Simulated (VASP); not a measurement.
Input of a VASP 6.6.1 run:

POSCAR

```
SiC
1.0
    0.0000000000      2.1898619285      2.1898619285
    2.1898619285      0.0000000000      2.1898619285
    2.1898619285      2.1898619285      0.0000000000
Si C
1 1
Direct
    0.7500000005      0.7500000005      0.7500000005
    0.0000000000      0.0000000000      0.0000000000
```

Contents of INCAR.step1:

```
SYSTEM = SiC
PREC     = Accurate       ! precision mode
ENCUT    = 660            ! plane-wave cutoff, eV
ISMEAR   = -1             ! smearing method
SIGMA    = 0.01           ! smearing width, eV
LREAL    = .False.        ! projectors in reciprocal space
LASPH    = .True.         ! aspherical terms in the spheres
NELM     = 120            ! most SCF steps
NBANDS   = 11             ! bands
GGA      = PE             ! functional
ALGO     = Normal         ! electronic algorithm
EDIFF    = 1E-5           ! SCF threshold, eV
LWAVE    = .True.         ! write WAVECAR
LCHARG   = .False.        ! write CHGCAR
GGA_COMPAT= .False.
```

INCAR.step2

```
SYSTEM = SiC
PREC     = Accurate       ! precision mode
ENCUT    = 660            ! plane-wave cutoff, eV
EDIFF    = 1E-6           ! SCF threshold, eV
ISMEAR   = -1             ! smearing method
SIGMA    = 0.01           ! smearing width, eV
LREAL    = .False.        ! projectors in reciprocal space
LASPH    = .True.         ! aspherical terms in the spheres
NELM     = 120            ! most SCF steps
ALGO     = Normal         ! electronic algorithm
ISIF     = 2              ! what is computed and relaxed
LWAVE    = .False.        ! write WAVECAR
LCHARG   = .False.        ! write CHGCAR
METAGGA  = R2SCAN         ! meta-GGA
LMIXTAU  = .True.       
NBANDS   = 11             ! bands
ISTART   = 1            
GGA_COMPAT= .False.
```

Contents of KPOINTS:

```
Automatic mesh
0
Gamma
  11 11 11
  0 0 0
```

Potentials or basis: VASP PAW PBE potentials, release 64 (Si, C).

Launch:

```sh
$ cat potpaw_PBE.64/Si/POTCAR potpaw_PBE.64/C/POTCAR > POTCAR
$ cp INCAR.step1 INCAR
$ mpirun -np 1 vasp_std > vasp.out
$ cp INCAR.step2 INCAR
$ mpirun -np 1 vasp_std > vasp.out
```

(1) Predict the band gap on the k mesh.

(2) Estimate the pressure.

Answers

(1) 1.84 eV (least direct gap 5.09 eV).

(2) -3.9 GPa.

Caveat: the cell stands under tension; the PAW data sets were made with another functional, which shifts forces and pressure a little; an odd mesh through Γ misses points on the zone boundary, where band edges can lie.

Run time: the r2SCAN single point behind this (2 atoms in its input) took 1.9 min of wall time on one MPI rank of Intel Xeon (Emerald Rapids). The host was shared, so the time is rough.
